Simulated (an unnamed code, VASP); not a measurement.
## Two plane-wave programs on TiCo2

```
Ti Co
1.0
     0.00000    3.27661    3.27661
     3.27661    0.00000    3.27661
     3.27661    3.27661    0.00000
Ti Co
2 4
Direct
  0.50000 0.50000 0.50000
  0.75000 0.75000 0.75000
  0.12500 0.12500 0.12500
  0.62500 0.12500 0.12500
  0.12500 0.12500 0.62500
  0.12500 0.62500 0.12500
```

Alike in both runs: functional PBEsol; k mesh 10 × 10 × 10; occupations gaussian, width 0.1 eV; collinear spin.

The unnamed code relaxed the structure, and its values are those at the end. VASP's run is a single point on that final structure, the one shown.

```csv
,VASP,unnamed code
version,VASP 6.6.1,unnamed code
potentials or method,"VASP PAW PBE potentials, release 64 (Ti_sv, Co)","scalar-relativistic, plane waves, PAW"
plane-wave cutoff (eV),520,420
valence electrons in the cell,60,92
```

VASP gave:

```
gap on the k mesh at the Fermi level (eV) : none
pressure (GPa)                            : -0.7
net moment per atom (μB)                  : 0.00
```

Which values does the unnamed code return?

gap on the k mesh at the Fermi level (eV): none; pressure (GPa): 0.0; net moment per atom (μB): 0.00.

VASP's potentials were made for PBE, not for PBEsol. A gap of «none» marks a metal or a gap that the smearing closes. With one functional, cell and mesh, what is left measures potentials, basis and numerics. VASP's potentials hold 60 valence electrons a cell and the unnamed code's 92, so a difference there can come from the potentials and not from the codes. The unnamed code's warnings: seeded moment not kept.

Run times:

- unnamed code: 219 s of wall time on 1 thread of a virtual AMD Turin (Zen 5), started by `dft run input.yaml --threads 1 --pin off --max-ram 2560MiB --backend cpu --events-out ev --progress --plain --runs-dir out`.

Each time is that of a single run on a shared host, so it is rough. The unnamed code's time covers its whole relaxation, of 6 steps. The unnamed code was a development build.
